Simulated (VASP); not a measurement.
# MgO (rocksalt type) (Fm-3m) in VASP: a series of runs

Runs on MgO (rocksalt type). Level: r2SCAN. Tasks: single point.

Everything below comes from runs of VASP 6.6.1. Logs are shortened: lines on timing, memory, paths and dates and some standing lists are left out, and cuts for length are marked.

### Step 1. The cell of the first run

Symmetry: Fm-3m, No. 225, cubic system. Conventional cell: a = 4.204 Å, b = 4.204 Å, c = 4.204 Å, α = 90.00°, β = 90.00°, γ = 90.00°. Mg (site symmetry m-3m) has 6 O at 2.10 Å within 2.8 Å. O (site symmetry m-3m) has 6 Mg at 2.10 Å within 2.8 Å.

### Step 2. Single point, r2SCAN

POSCAR reads:

```
MgO
1.0
    0.0000000000      2.1020659696      2.1020659696
    2.1020659696      0.0000000000      2.1020659696
    2.1020659696      2.1020659696      0.0000000000
Mg O
1 1
Direct
    0.0000000000      0.0000000000      0.0000000000
    0.5000000000      0.5000000000      0.5000000000
```

INCAR.step1 reads:

```
PREC = Accurate
ENCUT = 920
ISMEAR = -1
SIGMA = 0.05
LREAL = F
LASPH = T
NELM = 120
NBANDS = 15
GGA = PE
ALGO = Normal
EDIFF = 1E-5
LWAVE = T
LCHARG = F
GGA_COMPAT = F
```

INCAR.step2 reads:

```
PREC = Accurate
ENCUT = 920
EDIFF = 1E-6
ISMEAR = -1
SIGMA = 0.05
LREAL = F
LASPH = T
NELM = 120
ALGO = Normal
ISIF = 2
LWAVE = F
LCHARG = T
METAGGA = R2SCAN
LMIXTAU = T
LELF = T
LVHAR = T
NBANDS = 15
ISTART = 1
GGA_COMPAT = F
```

KPOINTS reads:

```
regular mesh
0
Gamma
  15 15 15
```

Potentials or basis: VASP PAW PBE potentials, release 64 (Mg_sv, O).

Launch:

```bash
$ cat potpaw_PBE.64/Mg_sv/POTCAR potpaw_PBE.64/O/POTCAR > POTCAR
$ cp INCAR.step1 INCAR
$ mpirun -np 1 vasp_std > vasp.out
$ cp INCAR.step2 INCAR
$ mpirun -np 1 vasp_std > vasp.out
```

OUTCAR:

```text
PREC = Accurate
   ENCUT = 920
   EDIFF = 1E-6
   ISMEAR = -1
   LREAL = F
   LASPH = T
   NELM = 120
   ISIF = 2
   METAGGA = R2SCAN
   ISTART = 1

 ion  position               nearest neighbor table
   1  0.000  0.000  0.000-   2 2.10   2 2.10   2 2.10   2 2.10   2 2.10   2 2.10
   2  0.500  0.500  0.500-   1 2.10   1 2.10   1 2.10   1 2.10   1 2.10   1 2.10

  LATTYP: Found a face centered cubic cell.
 ALAT       =     4.2041319392

  Lattice vectors:

 A1 = (   0.0000000000,   2.1020659696,   2.1020659696)
 A2 = (   2.1020659696,   0.0000000000,   2.1020659696)
 A3 = (   2.1020659696,   2.1020659696,   0.0000000000)

Analysis of symmetry for initial positions (statically):
=====================================================================
 Subroutine PRICEL returns:
 Original cell was already a primitive cell.

 Routine SETGRP: Setting up the symmetry group for a
 face centered cubic supercell.

 Subroutine GETGRP returns: Found 48 space group operations
 (whereof 48 operations were pure point group operations)
 out of a pool of 48 trial point group operations.

The static configuration has the point symmetry O_h .

Analysis of symmetry for dynamics (positions and initial velocities):
=====================================================================
 Subroutine PRICEL returns:
 Original cell was already a primitive cell.

 Routine SETGRP: Setting up the symmetry group for a
 face centered cubic supercell.

 Subroutine GETGRP returns: Found 48 space group operations
 (whereof 48 operations were pure point group operations)
 out of a pool of 48 trial point group operations.

The dynamic configuration has the point symmetry O_h .

 Subroutine INISYM returns: Found 48 space group operations
 (whereof 48 operations are pure point group operations),
 and found     1 'primitive' translations

----------------------------------------------------------------------------------------

                                     Primitive cell

  volume of cell :      18.5767

  direct lattice vectors                    reciprocal lattice vectors
     0.000000000  2.102065970  2.102065970    -0.237861231  0.237861231  0.237861231
     2.102065970  0.000000000  2.102065970     0.237861231 -0.237861231  0.237861231
     2.102065970  2.102065970  0.000000000     0.237861231  0.237861231 -0.237861231

  length of vectors
     2.972770203  2.972770203  2.972770203     0.411987738  0.411987738  0.411987738

  position of ions in fractional coordinates (direct lattice)
     0.000000000  0.000000000  0.000000000
     0.500000000  0.500000000  0.500000000

  ion indices of the primitive-cell ions
   primitive index   ion index
                 1           1
                 2           2

----------------------------------------------------------------------------------------

 KPOINTS: regular mesh

Automatic generation of k-mesh.
 Grid dimensions read from file:
 generate k-points for:   15   15   15

 Generating k-lattice:

  Cartesian coordinates                     Fractional coordinates (reciprocal lattice)
    -0.015857415  0.015857415  0.015857415     0.066666667  0.000000000  0.000000000
     0.015857415 -0.015857415  0.015857415     0.000000000  0.066666667  0.000000000
     0.015857415  0.015857415 -0.015857415     0.000000000  0.000000000  0.066666667

  Length of vectors
     0.027465849  0.027465849  0.027465849

  Shift w.r.t. Gamma in fractional coordinates (k-lattice)
     0.000000000  0.000000000  0.000000000

 Subroutine IBZKPT returns following result:
 ===========================================

 Found    120 irreducible k-points:

 Following reciprocal coordinates:
            Coordinates               Weight
  0.000000  0.000000  0.000000      1.000000
  0.066667  0.000000  0.000000      8.000000
  0.133333  0.000000  0.000000      8.000000
  0.200000  0.000000  0.000000      8.000000
  0.266667  0.000000  0.000000      8.000000
  0.333333  0.000000  0.000000      8.000000
[... 16 lines left out ...]
  0.133333  0.133333  0.000000      6.000000
  0.200000  0.133333  0.000000     24.000000
 [... further k-points ...]
   k-points           NKPTS =    120   k-points in BZ     NKDIM =    120   number of bands    NBANDS=     15
   number of dos      NEDOS =    301   number of ions     NIONS =      2
   total plane-waves  NPLWV =  27000
   dimension x,y,z NGX =    30 NGY =   30 NGZ =   30
   dimension x,y,z NGXF=    60 NGYF=   60 NGZF=   60
   ions per type =               1   1
   NGX,Y,Z   is equivalent  to a cutoff of  16.78, 16.78, 16.78 a.u.
   NGXF,Y,Z  is equivalent  to a cutoff of  33.55, 33.55, 33.55 a.u.
 SYSTEM =  unknown system
   PREC   = accura    normal or accurate (medium, high low for compatibility)
   ISTART =      1    job   : 0-new  1-cont  2-samecut
   ICHARG =      0    charge: 1-file 2-atom 10-const
   ISPIN  =      1    spin polarized calculation?
   LNONCOLLINEAR =      F non collinear calculations
   LSORBIT =      F    spin-orbit coupling
   LASPH  =      T    aspherical Exc in radial PAW
   ENCUT  =  920.0 eV  67.62 Ry    8.22 a.u.   7.35  7.35  7.35*2*pi/ulx,y,z
   NELM   =    120;   NELMIN=  2; NELMDL=  0     # of ELM steps
   EDIFF  = 0.1E-05   stopping-criterion for ELM
   LREAL  =      F    real-space projection
   EDIFFG = 0.1E-04   stopping-criterion for IOM
   NSW    =      0    number of steps for IOM
   IBRION =     -1    ionic relax: 0-MD 1-quasi-New 2-CG
   NFREE  =      0    steps in history (QN), initial steepest desc. (CG)
   ISIF   =      2    stress and relaxation
   ISYM   =      2    0-nonsym 1-usesym 2-fastsym
   POTIM  = 0.5000    time-step for ionic-motion
   TEBEG  =    0.0;   TEEND  =   0.0 temperature during run
   PSTRESS=    0.0 pullay stress
   NELECT =      16.0000    total number of electrons
   NUPDOWN=      -1.0000    fix difference up-down
   EMIN   =  10.00;   EMAX   =-10.00  energy-range for DOS
   EFERMI =   0.00;   METHOD = LEGACY
   ISMEAR =    -1;   SIGMA  =   0.05  broadening in eV -4-tet -1-fermi 0-gaus
   EFERMI_NEDOS =   21; number of points for ismear=-14 and -15
   IALGO  =     38    algorithm
   IMIX   =      4    mixing-type and parameters
     AMIX     =   0.40;   BMIX     =  1.00
     AMIX_MAG =   1.60;   BMIX_MAG =  1.00
  volume/ion in A,a.u.               =       9.29        62.68
  Fermi-wavevector in a.u.,A,eV,Ry     =   1.557609  2.943454 33.009723  2.426146
  Thomas-Fermi vector in A             =   2.661234
   LORBIT       =      0    0 simple, 1 ext, 2 COOP (PROOUT), +10 PAW based schemes
   METAGGA = R2SCAN    functional components
   LHFCALC =     F    Hartree Fock is set to
   AEXX    =    0.0000 exact exchange contribution
   IVDW    =     0    specifies the selected vdW correction
   LEPSILON=     F    determine dielectric tensor
   LRPA    =     F    only Hartree local field effects (RPA)
 non-spin polarized calculation
  energy-cutoff  :      920.00
  volume of cell :       18.58
 maximum number of plane-waves:      1243
 NGX is ok and might be reduce to    30

 number of electron      15.9999999 magnetization

 Free energy of the ion-electron system (eV)
  ---------------------------------------------------
  ext. energy  EPLUGINS =         0.00000000
  ---------------------------------------------------
  free energy    TOTEN  =       -16.15465337 eV

  energy without entropy =      -16.15465337  energy(sigma->0) =      -16.15465337

 E-fermi :   3.7216     XC(G=0): -12.0726

 val. band max:        2.5452068268   @ k =   0.0000   0.0000   0.0000
 cond. band min:       8.2478862152   @ k =   0.0000   0.0000   0.0000
 fundamental gap:      5.7026793884
 Fermi energy:         3.7216099251

 k-point     1 :       0.0000    0.0000    0.0000
  band No.  band energies     occupation
      1     -72.4052      2.00000
      2     -37.4910      2.00000
      3     -37.4910      2.00000
      4     -37.4910      2.00000
      5     -15.6708      2.00000
      6       2.5452      2.00000
      7       2.5452      2.00000
      8       2.5452      2.00000
      9       8.2479      0.00000
     10      19.4409      0.00000
     11      19.4409      0.00000
     12      19.4409      0.00000
     13      23.5632      0.00000
     14      25.4014      0.00000
     15      25.4014      0.00000

 k-point     2 :       0.0667    0.0000    0.0000
  band No.  band energies     occupation
      1     -72.4046      2.00000
      2     -37.4948      2.00000
      3     -37.4913      2.00000
      4     -37.4913      2.00000
      5     -15.6222      2.00000
      6       2.2479      2.00000
      7       2.5133      2.00000
      8       2.5133      2.00000
      9       8.5400      0.00000
     10      18.7666      0.00000
     11      19.5590      0.00000
     12      19.5590      0.00000
     13      24.4749      0.00000
     14      25.0378      0.00000
     15      25.0378      0.00000

 k-point     3 :       0.1333    0.0000    0.0000
  band No.  band energies     occupation
      1     -72.4035      2.00000
      2     -37.5055      2.00000
      3     -37.4923      2.00000
      4     -37.4923      2.00000
      5     -15.4823      2.00000
      6       1.5145      2.00000
      7       2.4244      2.00000
      8       2.4244      2.00000
      9       9.2462      0.00000
     10      17.6214      0.00000
     11      19.8709      0.00000
     12      19.8709      0.00000
     13      24.4103      0.00000
     14      24.4103      0.00000
     15      26.0151      0.00000
[... 343 lines left out ...]
 k-point    23 :       0.1333    0.1333    0.0000
  band No.  band energies     occupation
      1     -72.4030      2.00000
      2     -37.5045      2.00000
      3     -37.4956      2.00000
      4     -37.4956      2.00000
      5     -15.4238      2.00000
      6       1.4347      2.00000
      7       2.2798      2.00000
      8       2.2798      2.00000
      9       9.5794      0.00000
     10      17.0257      0.00000
     11      20.0934      0.00000
     12      20.0934      0.00000
     13      22.5596      0.00000
     14      25.9681      0.00000
     15      27.2139      0.00000

 k-point    24 :       0.2000    0.1333    0.0000
  band No.  band energies     occupation
      1     -72.4019      2.00000
      2     -37.5145      2.00000
      3     -37.4979      2.00000
      4     -37.4970      2.00000
      5     -15.2695      2.00000
      6       0.8516      2.00000
      7       2.1464      2.00000
      8       2.1527      2.00000
      9      10.2438      0.00000
     10      16.2653      0.00000
     11      20.3341      0.00000
     12      20.4247      0.00000
     13      21.8143      0.00000
     14      26.0202      0.00000
     15      28.3752      0.00000

 [... further k-points ...]

------------------------ aborting loop because EDIFF is reached ----------------------------------------

  FORCE on cell =-STRESS in cart. coord.  units (eV):
  Direction    XX          YY          ZZ          XY          YZ          ZX
  --------------------------------------------------------------------------------------
  -------------------------------------------------------------------------------------
  Total        0.0606806      0.0606806      0.0606806     -0.0000000     -0.0000000     -0.0000000
  in kB        5.2334906      5.2334906      5.2334906     -0.0000000     -0.0000000     -0.0000000
  external PRESSURE =       5.2334906 kB  Pullay stress =       0.0000000 kB

 VOLUME and BASIS-vectors are now :
 -----------------------------------------------------------------------------
  energy-cutoff  :      920.00
  volume of cell :       18.58
      direct lattice vectors                 reciprocal lattice vectors
     0.000000000  2.102065970  2.102065970    -0.237861231  0.237861231  0.237861231
     2.102065970  0.000000000  2.102065970     0.237861231 -0.237861231  0.237861231
     2.102065970  2.102065970  0.000000000     0.237861231  0.237861231 -0.237861231

 POSITION                                       TOTAL-FORCE (eV/Angst)
 -----------------------------------------------------------------------------------
      0.00000      0.00000      0.00000        -0.000000      0.000000     -0.000000
      2.10207      2.10207      2.10207         0.000000     -0.000000      0.000000
 -----------------------------------------------------------------------------------
    total drift:                                0.000000      0.000000      0.000000

  FREE ENERGIE OF THE ION-ELECTRON SYSTEM (eV)
  ---------------------------------------------------
  free  energy   TOTEN  =       -16.1546533709 eV

  energy  without entropy=      -16.1546533709  energy(sigma->0) =      -16.15465337
```

Run time: 3.9 min. Hardware: 1 thread of AMD EPYC 7R13 (Zen 3), shared host; peak memory 0.19 GiB.

Results:

| Quantity | Value |
| --- | --- |
| Free energy | -16.1547 eV |
| Pressure | 0.5 GPa |
| Band gap on the k mesh | 5.70 eV |

Caveat: the PAW data sets were made with another functional, which shifts forces and pressure a little; an odd mesh through Γ misses points on the zone boundary, where band edges can lie.

[end of part 1 of 2]
